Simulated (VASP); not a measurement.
# BP: single point with LDA

BP, a slab with vacuum:

```
CELL_PARAMETERS angstrom
2.94100 0.00000 0.00000
-1.47050 2.54698 0.00000
0.00000 0.00000 28.00000
ATOMIC_POSITIONS crystal
B 0.33333 0.66667 0.50000
P 0.66667 0.33333 0.50000
```

- Program: VASP 6.6.1
- Task: single point
- Functional: LDA
- Potentials or basis: VASP PAW LDA potentials, release 64 (B, P)
- Cutoff: 420 eV
- k mesh: 12 × 12 × 1
- Occupations: gaussian, width 0.02 eV
- Spin: no spin polarisation
- Dipole correction: yes
- Further INCAR settings: ALGO = Normal; EDIFF = 1e-06; NBANDS = 11; NELMDL = -8

* Band gap on the k mesh: 0.47 eV

Levels at points of the mesh, in eV from the valence-band top:
```csv
k point,band 1,band 2,band 3,band 4,band 5,band 6,band 7,band 8,band 9
"(0.00, 0.00, 0.00)",-15.14,-5.49,-1.54,-1.54,3.08,4.52,4.80,5.20,5.37
"(0.50, 0.00, 0.00)",-11.54,-9.33,-3.98,-1.51,1.08,3.65,8.00,9.04,9.97
```

Wall time 84 s on 1 thread of Intel Xeon 8259CL, on a shared host, peak memory 0.22 GiB.

Caveat: semilocal functionals underestimate gaps, and a narrow one can read as zero.
